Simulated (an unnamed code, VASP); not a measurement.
**One calculation of Ag, two programs**

The input INCAR:

```
ALGO = Normal ; EDIFF = 1E-7
EDIFFG = -0.01 ; ENCUT = 600
GGA = RE ; IBRION = 2
ISIF = 3 ; ISMEAR = -1
LASPH = T ; LCHARG = F
LREAL = F ; LWAVE = F
NELM = 80 ; NSW = 80
PREC = Accurate ; SIGMA = 0.1
```

KPOINTS

```
k-points
0
Gamma
  8 8 11
```

The input POSCAR:

```
Ag
1.0
    4.5850386948      0.0000000000      0.0000000000
   -2.2925193474      3.9707599870      0.0000000000
    0.0000000000      0.0000000000      2.8106287199
Ag
3
Direct
    0.0000000000      0.0000000000      0.0000000000
    0.3333333333      0.6666666667      0.5000000000
    0.6666666667      0.3333333333      0.5000000000
```

Input for the unnamed code:

```yaml
crystal:
  lattice:
    - [4.5850386948, 0.0, 0.0]
    - [-2.2925193474, 3.970759987, 0.0]
    - [0.0, 0.0, 2.8106287199]
  atoms:
    - { symbol: Ag, position: [0.0, 0.0, 0.0] }
    - { symbol: Ag, position: [0.3333333333, 0.6666666667, 0.5] }
    - { symbol: Ag, position: [0.6666666667, 0.3333333333, 0.5] }
hamiltonian:
  xc: revpbe
  pseudopotentials:
    kind: paw
    paw:
      Ag: "pseudopotentials/Ag.paw"
basis:
  ecutwfc: 420
  fft_grid_basis: typed
kpoints:
  mp_grid: { grid: [8, 8, 11], shift: [0, 0, 0] }
magnetization:
  spin_polarized: false
scf:
  occupations: { method: fermi_dirac, width: 0.1 }
relax:
  max_steps: 60
  f_tol: 0.01
  cell: {}
```

Alike in both runs: task relaxation of cell and atoms; functional revPBE; k mesh 8 × 8 × 11; occupations fermi-dirac, width 0.1 eV; no spin polarisation.

|  | VASP | unnamed code |
| --- | --- | --- |
| version | VASP 6.6.1 | unnamed code |
| potentials or method | VASP PAW PBE potentials, release 64 (Ag) | plane waves (420 eV) with PAW, scalar-relativistic |
| plane-wave cutoff (eV) | 600 | 420 |
| valence electrons in the cell | 33 | 57 |

The unnamed code gave:

```
relaxed volume (Å³/atom)                                                      : 18.86
relaxed length of the cell vector where the two differ most in proportion (Å) : 2.863
```

Q: What did VASP give for the same quantities?

A: Relaxed volume (Å³/atom): 18.83; relaxed length of the cell vector where the two differ most in proportion (Å): 2.861.

VASP's potentials were made for PBE, not for revPBE. VASP's potentials hold 33 valence electrons a cell and the unnamed code's 57, so a difference there can come from the potentials and not from the codes.
